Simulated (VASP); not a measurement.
# HPtO2 (Pnma) in VASP: single point with r2SCAN

Aim: the single point of HPtO2 with r2SCAN.

Program: VASP 6.6.1. These are calculated values, not measurements. Logs are shortened: lines on timing, memory, paths and dates and some standing lists are left out, and cuts for length are marked.

## Step 1: The cell of the first run

It takes space group Pnma (No. 62, orthorhombic). Conventional cell: a = 10.295 Å, b = 3.128 Å, c = 4.762 Å, α = 90.00°, β = 90.00°, γ = 90.00°. Pt (site symmetry m) has 6 O at 1.97 to 2.21 Å within 2.6 Å. O (site symmetry m) has 1 H at 1.87 Å and 3 Pt at 1.97 to 2.03 Å within 2.5 Å. Within 1.4 Å of O (site symmetry m) lie 1 H at 1.02 Å. H (site symmetry m) has 1 O at 1.02 Å within 1.4 Å.

## Step 2: Single point, r2SCAN

The input, POSCAR:

```
HPtO2
1.0
   10.2954300000      0.0000000000      0.0000000000
    0.0000000000      3.1283130000      0.0000000000
    0.0000000000      0.0000000000      4.7617910000
Pt O H
4 8 4
Direct
    0.8525000000      0.2500000000      0.0489000000
    0.6475000000      0.7500000000      0.5489000000
    0.3525000000      0.2500000000      0.4511000000
    0.1475000000      0.7500000000      0.9511000000
    0.2018000000      0.2500000000      0.7061000000
    0.2982000000      0.7500000000      0.2061000000
    0.7018000000      0.2500000000      0.7939000000
    0.7982000000      0.7500000000      0.2939000000
    0.0516000000      0.2500000000      0.2051000000
    0.4484000000      0.7500000000      0.7051000000
    0.5516000000      0.2500000000      0.2949000000
    0.9484000000      0.7500000000      0.7949000000
    0.0822000000      0.2500000000      0.4095000000
    0.4178000000      0.7500000000      0.9095000000
    0.5822000000      0.2500000000      0.0905000000
    0.9178000000      0.7500000000      0.5905000000
```

The input, INCAR.step1:

```
SYSTEM = HPtO2
PREC = Accurate
ENCUT = 660
ISMEAR = -1
SIGMA = 0.1
LREAL = .False.
LASPH = .True.
NELM = 120
NBANDS = 60
GGA = PE
ALGO = Normal
EDIFF = 1E-5
LWAVE = .True.
LCHARG = .False.
GGA_COMPAT = .False.
```

The input, INCAR.step2:

```
SYSTEM = HPtO2
PREC = Accurate
ENCUT = 660
EDIFF = 1E-6
ISMEAR = -1
SIGMA = 0.1
LREAL = .False.
LASPH = .True.
NELM = 120
ALGO = Normal
ISIF = 2
LWAVE = .False.
LCHARG = .False.
METAGGA = R2SCAN
LMIXTAU = .True.
NBANDS = 60
ISTART = 1
GGA_COMPAT = .False.
```

The input, KPOINTS:

```
Automatic mesh
0
Gamma
  3 10 7
  0 0 0
```

Potentials or basis: VASP PAW PBE potentials, release 64 (Pt, O, H).

The run is started by

```sh
> cat potpaw_PBE.64/Pt/POTCAR potpaw_PBE.64/O/POTCAR potpaw_PBE.64/H/POTCAR > POTCAR
> cp INCAR.step1 INCAR
> mpirun -np 1 vasp_std > vasp.out
> cp INCAR.step2 INCAR
> mpirun -np 1 vasp_std > vasp.out
```

OUTCAR:

```text
SYSTEM = HPtO2
   PREC = Accurate
   ENCUT = 660
   EDIFF = 1E-6
   ISMEAR = -1
   LREAL = .False.
   LASPH = .True.
   NELM = 120
   ISIF = 2
   METAGGA = R2SCAN
   ISTART = 1

 ion  position               nearest neighbor table
   1  0.852  0.250  0.049-   7 1.97   8 2.03   8 2.03   9 2.18  12 2.21  12 2.21   4 3.45   4 3.45

   2  0.648  0.750  0.549-   8 1.97   7 2.03   7 2.03  10 2.18  11 2.21  11 2.21   3 3.45   3 3.45

   3  0.352  0.250  0.451-   5 1.97   6 2.03   6 2.03  11 2.18  10 2.21  10 2.21   2 3.45   2 3.45

   4  0.148  0.750  0.951-   6 1.97   5 2.03   5 2.03  12 2.18   9 2.21   9 2.21   1 3.45   1 3.45

   5  0.202  0.250  0.706-   3 1.97   4 2.03   4 2.03
   6  0.298  0.750  0.206-   4 1.97   3 2.03   3 2.03
   7  0.702  0.250  0.794-   1 1.97   2 2.03   2 2.03
   8  0.798  0.750  0.294-   2 1.97   1 2.03   1 2.03
   9  0.052  0.250  0.205-  13 1.02   1 2.18   4 2.21   4 2.21
  10  0.448  0.750  0.705-  14 1.02   2 2.18   3 2.21   3 2.21
  11  0.552  0.250  0.295-  15 1.02   3 2.18   2 2.21   2 2.21
  12  0.948  0.750  0.795-  16 1.02   4 2.18   1 2.21   1 2.21
  13  0.082  0.250  0.410-   9 1.02
  14  0.418  0.750  0.910-  10 1.02
  15  0.582  0.250  0.090-  11 1.02
  16  0.918  0.750  0.590-  12 1.02

  LATTYP: Found a simple orthorhombic cell.
 ALAT       =     3.1283130000
 B/A-ratio  =     1.5221593875
 C/A-ratio  =     3.2910485620

  Lattice vectors:

 A1 = (   0.0000000000,   3.1283130000,   0.0000000000)
 A2 = (   0.0000000000,   0.0000000000,   4.7617910000)
 A3 = (  10.2954300000,   0.0000000000,   0.0000000000)

Analysis of symmetry for initial positions (statically):
=====================================================================
 Subroutine PRICEL returns:
 Original cell was already a primitive cell.

 Routine SETGRP: Setting up the symmetry group for a
 simple orthorhombic supercell.

 Subroutine GETGRP returns: Found  8 space group operations
 (whereof  2 operations were pure point group operations)
 out of a pool of  8 trial point group operations.

The static configuration has the point symmetry S_2 .
 The point group associated with its full space group is D_2h.

Analysis of symmetry for dynamics (positions and initial velocities):
=====================================================================
 Subroutine PRICEL returns:
 Original cell was already a primitive cell.

 Routine SETGRP: Setting up the symmetry group for a
 simple orthorhombic supercell.

 Subroutine GETGRP returns: Found  8 space group operations
 (whereof  2 operations were pure point group operations)
 out of a pool of  8 trial point group operations.

The dynamic configuration has the point symmetry S_2 .
 The point group associated with its full space group is D_2h.

 Subroutine INISYM returns: Found  8 space group operations
 (whereof  2 operations are pure point group operations),
 and found     1 'primitive' translations

----------------------------------------------------------------------------------------

                                     Primitive cell

  volume of cell :     153.3646

  direct lattice vectors                    reciprocal lattice vectors
    10.295430000  0.000000000  0.000000000     0.097130474  0.000000000  0.000000000
     0.000000000  3.128313000  0.000000000     0.000000000  0.319661108  0.000000000
     0.000000000  0.000000000  4.761791000     0.000000000  0.000000000  0.210005017

  length of vectors
    10.295430000  3.128313000  4.761791000     0.097130474  0.319661108  0.210005017

  position of ions in fractional coordinates (direct lattice)
     0.852500000  0.250000000  0.048900000
     0.647500000  0.750000000  0.548900000
     0.352500000  0.250000000  0.451100000
     0.147500000  0.750000000  0.951100000
     0.201800000  0.250000000  0.706100000
     0.298200000  0.750000000  0.206100000
[... 8 lines left out ...]
     0.582200000  0.250000000  0.090500000
     0.917800000  0.750000000  0.590500000

  ion indices of the primitive-cell ions
   primitive index   ion index
                 1           1
                 2           2
                 3           3
                 4           4
                 5           5
                 6           6
[... 8 lines left out ...]
                15          15
                16          16

----------------------------------------------------------------------------------------

 KPOINTS: Automatic mesh

Automatic generation of k-mesh.
 Grid dimensions read from file:
 generate k-points for:    3   10    7

 Generating k-lattice:

  Cartesian coordinates                     Fractional coordinates (reciprocal lattice)
     0.032376825  0.000000000  0.000000000     0.333333333  0.000000000  0.000000000
     0.000000000  0.031966111  0.000000000     0.000000000  0.100000000  0.000000000
     0.000000000  0.000000000  0.030000717     0.000000000  0.000000000  0.142857143

  Length of vectors
     0.032376825  0.031966111  0.030000717

  Shift w.r.t. Gamma in fractional coordinates (k-lattice)
     0.000000000  0.000000000  0.000000000

 Subroutine IBZKPT returns following result:
 ===========================================

 Found     48 irreducible k-points:

 Following reciprocal coordinates:
            Coordinates               Weight
  0.000000  0.000000  0.000000      1.000000
  0.333333  0.000000  0.000000      2.000000
  0.000000  0.100000  0.000000      2.000000
  0.333333  0.100000  0.000000      4.000000
  0.000000  0.200000  0.000000      2.000000
  0.333333  0.200000  0.000000      4.000000
[... 16 lines left out ...]
  0.000000  0.500000  0.142857      2.000000
  0.333333  0.500000  0.142857      4.000000
 [... further k-points ...]
   k-points           NKPTS =     48   k-points in BZ     NKDIM =     48   number of bands    NBANDS=     60
   number of dos      NEDOS =    301   number of ions     NIONS =     16
   total plane-waves  NPLWV = 100800
   dimension x,y,z NGX =    90 NGY =   28 NGZ =   40
   dimension x,y,z NGXF=   180 NGYF=   56 NGZF=   80
   ions per type =               4   8   4
   NGX,Y,Z   is equivalent  to a cutoff of  14.53, 14.88, 13.96 a.u.
   NGXF,Y,Z  is equivalent  to a cutoff of  29.07, 29.76, 27.93 a.u.
 SYSTEM =  HPtO2
   PREC   = accura    normal or accurate (medium, high low for compatibility)
   ISTART =      1    job   : 0-new  1-cont  2-samecut
   ICHARG =      0    charge: 1-file 2-atom 10-const
   ISPIN  =      1    spin polarized calculation?
   LNONCOLLINEAR =      F non collinear calculations
   LSORBIT =      F    spin-orbit coupling
   LASPH  =      T    aspherical Exc in radial PAW
   ENCUT  =  660.0 eV  48.51 Ry    6.96 a.u.  21.57  6.55  9.97*2*pi/ulx,y,z
   NELM   =    120;   NELMIN=  2; NELMDL=  0     # of ELM steps
   EDIFF  = 0.1E-05   stopping-criterion for ELM
   LREAL  =      F    real-space projection
   EDIFFG = 0.1E-04   stopping-criterion for IOM
   NSW    =      0    number of steps for IOM
   IBRION =     -1    ionic relax: 0-MD 1-quasi-New 2-CG
   NFREE  =      0    steps in history (QN), initial steepest desc. (CG)
   ISIF   =      2    stress and relaxation
   ISYM   =      2    0-nonsym 1-usesym 2-fastsym
   POTIM  = 0.5000    time-step for ionic-motion
   TEBEG  =    0.0;   TEEND  =   0.0 temperature during run
   PSTRESS=    0.0 pullay stress
   NELECT =      92.0000    total number of electrons
   NUPDOWN=      -1.0000    fix difference up-down
   EMIN   =  10.00;   EMAX   =-10.00  energy-range for DOS
   EFERMI =   0.00;   METHOD = LEGACY
   ISMEAR =    -1;   SIGMA  =   0.10  broadening in eV -4-tet -1-fermi 0-gaus
   EFERMI_NEDOS =   21; number of points for ismear=-14 and -15
   IALGO  =     38    algorithm
   IMIX   =      4    mixing-type and parameters
     AMIX     =   0.40;   BMIX     =  1.00
     AMIX_MAG =   1.60;   BMIX_MAG =  1.00
  volume/ion in A,a.u.               =       9.59        64.68
  Fermi-wavevector in a.u.,A,eV,Ry     =   1.380689  2.609123 25.936803  1.906301
  Thomas-Fermi vector in A             =   2.505543
   LORBIT       =      0    0 simple, 1 ext, 2 COOP (PROOUT), +10 PAW based schemes
   METAGGA = R2SCAN    functional components
   LHFCALC =     F    Hartree Fock is set to
   AEXX    =    0.0000 exact exchange contribution
   IVDW    =     0    specifies the selected vdW correction
   LEPSILON=     F    determine dielectric tensor
   LRPA    =     F    only Hartree local field effects (RPA)
 non-spin polarized calculation
  energy-cutoff  :      660.00
  volume of cell :      153.36
 maximum number of plane-waves:      5940
 NGX is ok and might be reduce to    90
   NGX = 43   NGY = 13   NGZ = 19

 number of electron      91.9999991 magnetization

 Free energy of the ion-electron system (eV)
  ---------------------------------------------------
  ext. energy  EPLUGINS =         0.00000000
  ---------------------------------------------------
  free energy    TOTEN  =      -274.64761345 eV

  energy without entropy =     -274.41903819  energy(sigma->0) =     -274.53332582

 E-fermi :   6.4387     XC(G=0): -12.0108

 val. band max:        6.4383056587   @ k =   0.0000   0.3000   0.0000
 cond. band min:       6.4426684409   @ k =   0.0000   0.3000   0.1429
 fundamental gap:      0.0043627821
 Fermi energy:         6.4387042792

 k-point     1 :       0.0000    0.0000    0.0000
  band No.  band energies     occupation
      1     -16.6244      2.00000
      2     -16.3274      2.00000
      3     -15.9683      2.00000
      4     -15.8091      2.00000
      5     -15.1159      2.00000
      6     -14.9418      2.00000
[... 50 lines left out ...]
     57      13.3234      0.00000
     58      14.3721      0.00000

 k-point     2 :       0.3333    0.0000    0.0000
  band No.  band energies     occupation
      1     -16.5689      2.00000
      2     -16.4294      2.00000
      3     -15.8990      2.00000
      4     -15.8289      2.00000
      5     -15.0751      2.00000
      6     -14.9877      2.00000
[... 50 lines left out ...]
     57      13.6147      0.00000
     58      14.2518      0.00000
[... 1279 lines left out ...]
     57      14.1313      0.00000
     58      14.1313      0.00000

 k-point    24 :       0.3333    0.5000    0.1429
  band No.  band energies     occupation
      1     -15.8815      2.00000
      2     -15.8815      2.00000
      3     -15.8531      2.00000
      4     -15.8531      2.00000
      5     -14.9284      2.00000
      6     -14.9284      2.00000
[... 50 lines left out ...]
     57      14.2891      0.00000
     58      14.2891      0.00000

 [... further k-points ...]

 [bands above 58 left out]

------------------------ aborting loop because EDIFF is reached ----------------------------------------

  FORCE on cell =-STRESS in cart. coord.  units (eV):
  Direction    XX          YY          ZZ          XY          YZ          ZX
  --------------------------------------------------------------------------------------
  -------------------------------------------------------------------------------------
  Total       10.5489045     12.9075975     -0.8353146      0.0000000      0.0000000      0.0000000
  in kB      110.2028749    134.8437984     -8.7264106      0.0000000      0.0000000      0.0000000
  external PRESSURE =      78.7734209 kB  Pullay stress =       0.0000000 kB

 VOLUME and BASIS-vectors are now :
 -----------------------------------------------------------------------------
  energy-cutoff  :      660.00
  volume of cell :      153.36
      direct lattice vectors                 reciprocal lattice vectors
    10.295430000  0.000000000  0.000000000     0.097130474  0.000000000  0.000000000
     0.000000000  3.128313000  0.000000000     0.000000000  0.319661108  0.000000000
     0.000000000  0.000000000  4.761791000     0.000000000  0.000000000  0.210005017

 POSITION                                       TOTAL-FORCE (eV/Angst)
 -----------------------------------------------------------------------------------
      8.77685      0.78208      0.23285         2.167916     -0.000000     -0.109546
      6.66629      2.34623      2.61375        -2.167916      0.000000     -0.109546
      3.62914      0.78208      2.14804         2.167916     -0.000000      0.109546
      1.51858      2.34623      4.52894        -2.167916      0.000000      0.109546
      2.07762      0.78208      3.36230        -0.881793     -0.000000     -0.021924
      3.07010      2.34623      0.98141         0.881793     -0.000000     -0.021924
[... 8 lines left out ...]
      5.99400      0.78208      0.43094        -0.251218     -0.000000      1.037277
      9.44915      2.34623      2.81184         0.251218     -0.000000      1.037277
 -----------------------------------------------------------------------------------
    total drift:                                0.000000     -0.000000     -0.000000

  FREE ENERGIE OF THE ION-ELECTRON SYSTEM (eV)
  ---------------------------------------------------
  free  energy   TOTEN  =      -274.6476134528 eV

  energy  without entropy=     -274.4190381925  energy(sigma->0) =     -274.53332582
```

Wall time 41 min (1 thread of Oxide Virtual Turin-like, shared host); peak memory 0.63 GiB.

What came out:

```yaml
Free_energy: -274.6476 eV
Pressure: 7.9 GPa
Largest_force: 2.171 eV/Å
Band_gap_on_the_k_mesh: zero (bands 46 and 47 overlap by 0.59 eV)
```

Forces in eV/Å, atoms in the order of the input:
```
Pt   2.168  0.000 -0.110
Pt  -2.168  0.000 -0.110
Pt   2.168  0.000  0.110
Pt  -2.168  0.000  0.110
O   -0.882  0.000 -0.022
O    0.882  0.000 -0.022
O   -0.882  0.000  0.022
O    0.882  0.000  0.022
O    0.555  0.000  1.196
O   -0.555  0.000  1.196
O    0.555  0.000 -1.196
O   -0.555  0.000 -1.196
H   -0.251  0.000 -1.037
H    0.251  0.000 -1.037
H   -0.251  0.000  1.037
H    0.251  0.000  1.037
```

Caveat: the stress differs along the axes, from -1 to 13 GPa; the PAW data sets were made with another functional, which shifts forces and pressure a little; spin-orbit coupling is left out, which moves the levels of the heavy elements.
